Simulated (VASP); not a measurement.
Wanted: the native input for a VASP 6.6.1 run.

```
Task                   : single point
Functional             : PBE
Dispersion             : D3(BJ)
Potentials or basis    : VASP PAW PBE potentials, release 64 (Si, Ni, Cl)
Cutoff                 : 520 eV
k mesh                 : 9 × 9 × 1
Occupations            : gaussian, width 0.1 eV
Spin                   : no spin polarisation
Dipole correction      : yes
Further INCAR settings : ALGO = Normal; EDIFF = 1e-06; NBANDS = 30
```

The structure of Si4Ni2Cl lies in POSCAR:

```
Si4Ni2Cl
1.0
    3.8050033500      0.0000000000      0.0000000000
   -1.9025016750      3.2952295626      0.0000000000
    0.0000000000      0.0000000000     21.9577179380
Si Ni Cl
4 2 1
Direct
    0.0000000000      0.0000000000      0.1821682932
    0.3333333333      0.6666666667      0.2529127174
    0.6666666667      0.3333333333      0.3239192436
    0.0000000000      0.0000000000      0.3897362177
    0.6666666667      0.3333333333      0.2175405053
    0.3333333333      0.6666666667      0.3579573843
    0.3333333333      0.6666666667      0.5309166449
```

One way to write it, as run:

INCAR

```
ALGO     = Normal         # electronic algorithm
DIPOL    = 0.5 0.5 0.322
EDIFF    = 1E-6           # SCF threshold, eV
ENCUT    = 520            # plane-wave cutoff, eV
GGA      = PE             # functional
IDIPOL   = 3            
ISIF     = 2              # what is computed and relaxed
ISMEAR   = 0              # smearing method
IVDW     = 12             # dispersion correction
LASPH    = T              # aspherical terms in the spheres
LCHARG   = F              # write CHGCAR
LDIPOL   = T            
LREAL    = F              # projectors in reciprocal space
LWAVE    = F              # write WAVECAR
NBANDS   = 30             # bands
NELM     = 80             # most SCF steps
PREC     = Accurate       # precision mode
SIGMA    = 0.1            # smearing width, eV
```

KPOINTS

```
k-points
0
Gamma
  9 9 1
```

Potentials or basis: VASP PAW PBE potentials, release 64 (Si, Ni, Cl).

Run with:

```sh
$ cat potpaw_PBE.64/Si/POTCAR potpaw_PBE.64/Ni/POTCAR potpaw_PBE.64/Cl/POTCAR > POTCAR
$ mpirun -np 1 vasp_std > vasp.out
```

It gave:

```
Largest force              : 0.706 eV/Å
Band gap on the k mesh     : zero (an odd number of electrons rules out a gap without spin polarisation)
Dispersion energy per atom : -0.287 eV
```

Caveat: an odd number of electrons without spin polarisation forces a metal; a magnetic or distorted state may lie lower.

Wall time 3.9 min on 1 thread of Intel(R) Xeon(R) 6975P-C (Granite Rapids), on a shared host, peak memory 0.36 GiB.
